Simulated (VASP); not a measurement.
Si2Sb2Te, 5 atoms in the cell. Symmetry: P3m1, No. 156, trigonal system. The conventional cell has a = 4.037 Å, b = 4.037 Å, c = 8.820 Å, α = 90.00°, β = 90.00°, γ = 120.00°. Within 3.8 Å of Si (site symmetry 3m) lie 3 Sb at 2.88 Å and 3 Te at 2.92 Å. Si (site symmetry 3m) has 6 Sb at 2.75 to 2.87 Å within 3.6 Å. Sb (site symmetry 3m) has 6 Si at 2.87 to 2.88 Å and 1 Te at 3.45 Å and 9 Sb at 3.90 to 4.04 Å within 4.1 Å. Sb (site symmetry 3m) has 3 Si at 2.75 Å and 3 Te at 3.23 Å within 3.6 Å. Within 3.8 Å of Te (site symmetry 3m) lie 3 Si at 2.92 Å and 4 Sb at 3.23 to 3.45 Å. The cell was generated, and may not be a known phase.

- Program: VASP 6.6.1
- Task: single point
- Functional: PBE
- Potentials or basis: VASP PAW PBE potentials, release 64 (Si, Sb, Te)
- Cutoff: 500 eV
- k mesh: 4 × 4 × 2
- Occupations: gaussian, width 0.2 eV
- Spin: no spin polarisation
- Dipole correction: no
- Further INCAR settings: ALGO = Normal; EDIFF = 1e-06; NBANDS = 20

Potentials or basis: VASP PAW PBE potentials, release 64 (Si, Sb, Te).

The run is started by

```sh
$ cat potpaw_PBE.64/Si/POTCAR potpaw_PBE.64/Sb/POTCAR potpaw_PBE.64/Te/POTCAR > POTCAR
$ mpirun -np 1 vasp_std > vasp.out
```

Hardware: 1 thread of Intel Xeon 8481C, with other jobs on the host.

Question: How long does it take, and how much memory?

Answer: Run time: 15 s on 1 thread of Intel Xeon 8481C (shared host), peak memory 0.24 GiB. Counts: scf iterations 13, k points 8.
